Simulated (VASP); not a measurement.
Wanted: the native input for a VASP 6.6.1 run.

* Task: G0W0 quasiparticle levels
* Functional: PBE
* Potentials or basis: VASP PAW PBE potentials, release 64 (K_sv_GW, Br_GW)
* Cutoff: 500 eV
* k mesh: 4 × 4 × 4
* Occupations: gaussian, width 0.01 eV
* Spin: no spin polarisation
* Dipole correction: no
* GW scheme: G0W0
* GW iterations: 1
* Cutoff of the response function: 150
* Frequency points: 48
* Empty bands: 83
* Further INCAR settings: ALGO = EVGW0; EDIFF = 1e-08; NBANDS = 91

The system is KBr.

```
K Br
1.0
     3.97626    0.00000    0.00000
     0.00000    3.97626    0.00000
     0.00000    0.00000    3.97626
K Br
1 1
Direct
  0.00000 0.00000 0.00000
  0.50000 0.50000 0.50000
```

The input as run:

POSCAR

```
KBr
1.0
    3.9762553130      0.0000000000      0.0000000000
    0.0000000000      3.9762553130      0.0000000000
    0.0000000000      0.0000000000      3.9762553130
K Br
1 1
Direct
    0.0000000000      0.0000000000      0.0000000000
    0.5000000000      0.5000000000      0.5000000000
```

INCAR.step1

```
  PREC = Accurate
  ENCUT = 500
  EDIFF = 1E-8
  ISMEAR = 0
  SIGMA = 0.01
  LREAL = F
  LASPH = T
  NELM = 80
  ALGO = Normal
  LWAVE = T
  LCHARG = F
  GGA = PE
```

INCAR.step2

```
  PREC = Accurate
  ENCUT = 500
  EDIFF = 1E-8
  ISMEAR = 0
  SIGMA = 0.01
  LREAL = F
  LASPH = T
  NELM = 1
  ALGO = Exact
  LWAVE = T
  LCHARG = F
  GGA = PE
  NBANDS = 91
  LOPTICS = T
  ISTART = 1
```

INCAR.step3

```
  PREC = Accurate
  ENCUT = 500
  EDIFF = 1E-8
  ISMEAR = 0
  SIGMA = 0.01
  LREAL = F
  LASPH = T
  ALGO = EVGW0
  LWAVE = F
  LCHARG = F
  GGA = PE
  NELMGW = 1
  NBANDS = 91
  ENCUTGW = 150.0
  NOMEGA = 48
  PRECFOCK = Fast
  ISTART = 1
  NBANDSGW = 16
```

KPOINTS

```
Automatic mesh
0
Gamma
  4 4 4
```

Potentials or basis: VASP PAW PBE potentials, release 64 (K_sv_GW, Br_GW).

Launch:

```sh
$ cat potpaw_PBE.64/K_sv_GW/POTCAR potpaw_PBE.64/Br_GW/POTCAR > POTCAR
$ cp INCAR.step1 INCAR
$ mpirun -np 1 vasp_std > vasp.out
$ cp INCAR.step2 INCAR
$ mpirun -np 1 vasp_std > vasp.out
$ cp INCAR.step3 INCAR
$ mpirun -np 1 vasp_std > vasp.out
```

Results of the run:

```yaml
Band_gap_on_the_k_mesh_mean-field_level: 4.01 eV, indirect (least direct gap 4.29 eV)
Quasiparticle_gap: 6.24 eV
Least_direct_quasiparticle_gap: 6.56 eV
```

Caveat: bands, screening cutoff and mesh are small and nothing is extrapolated, so the quasiparticle values aren't converged.

Run time: 6.4 min on 1 thread of Intel Xeon 8259CL, with other jobs on the host, peak memory 0.84 GiB.
